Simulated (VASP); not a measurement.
Write the native input for VASP 6.6.1 that does the following.

```
Task                   : single point
Functional             : LDA
Potentials or basis    : VASP PAW LDA potentials, release 64 (Si, Mo_sv)
Cutoff                 : 520 eV
k mesh                 : 4 × 7 × 7
Occupations            : fermi-dirac, width 0.1 eV
Spin                   : no spin polarisation
Dipole correction      : no
Further INCAR settings : LREAL = Auto; ALGO = Normal; EDIFF = 1e-06; NBANDS = 106
```

The structure of SiMo3 lies in POSCAR:

```
SiMo3
1.0
    9.7683551900      0.0000000000      0.0000000000
    0.0000000000      4.8841775900      0.0000000000
    0.0000000000      0.0000000000      4.8841775900
Si Mo
4 12
Direct
    0.0000000000      0.0000000000      0.0000000000
    0.5000000000      0.0000000000      0.0000000000
    0.2500000000      0.5000000000      0.5000000000
    0.7500000000      0.5000000000      0.5000000000
    0.1250000000      0.0000000000      0.5000000000
    0.6250000000      0.0000000000      0.5000000000
    0.2500000000      0.7500000000      0.0000000000
    0.7500000000      0.7500000000      0.0000000000
    0.3750000000      0.0000000000      0.5000000000
    0.8750000000      0.0000000000      0.5000000000
    0.2500000000      0.2500000000      0.0000000000
    0.7500000000      0.2500000000      0.0000000000
    0.0000000000      0.5000000000      0.7500000000
    0.5000000000      0.5000000000      0.7500000000
    0.0000000000      0.5000000000      0.2500000000
    0.5000000000      0.5000000000      0.2500000000
```

These files were run (other wordings do the same):

INCAR

```
SYSTEM = SiMo3
PREC     = Accurate       ! precision mode
ENCUT    = 520            ! plane-wave cutoff, eV
EDIFF    = 1E-6           ! SCF threshold, eV
ISMEAR   = -1             ! smearing method
SIGMA    = 0.1            ! smearing width, eV
LREAL    = Auto         
LASPH    = .TRUE.         ! aspherical terms in the spheres
NELM     = 80             ! most SCF steps
ALGO     = Normal         ! electronic algorithm
ISIF     = 2              ! what is computed and relaxed
LWAVE    = .FALSE.        ! write WAVECAR
LCHARG   = .FALSE.        ! write CHGCAR
NBANDS   = 106            ! bands
```

KPOINTS

```
regular mesh
0
G
  4 7 7
  0 0 0
```

Potentials or basis: VASP PAW LDA potentials, release 64 (Si, Mo_sv).

Launch:

```sh
$ cat potpaw_LDA.64/Si/POTCAR potpaw_LDA.64/Mo_sv/POTCAR > POTCAR
$ mpirun -np 1 vasp_std > vasp.out
```

Results of the run:

The pressure is -7.1 GPa. The band gap on the k mesh is zero (bands 92 and 93 overlap by 1.78 eV).

Caveat: the cell stands under tension.

Wall time 25 min on 1 thread of Intel Xeon 8481C, with other jobs on the host, peak memory 0.55 GiB.
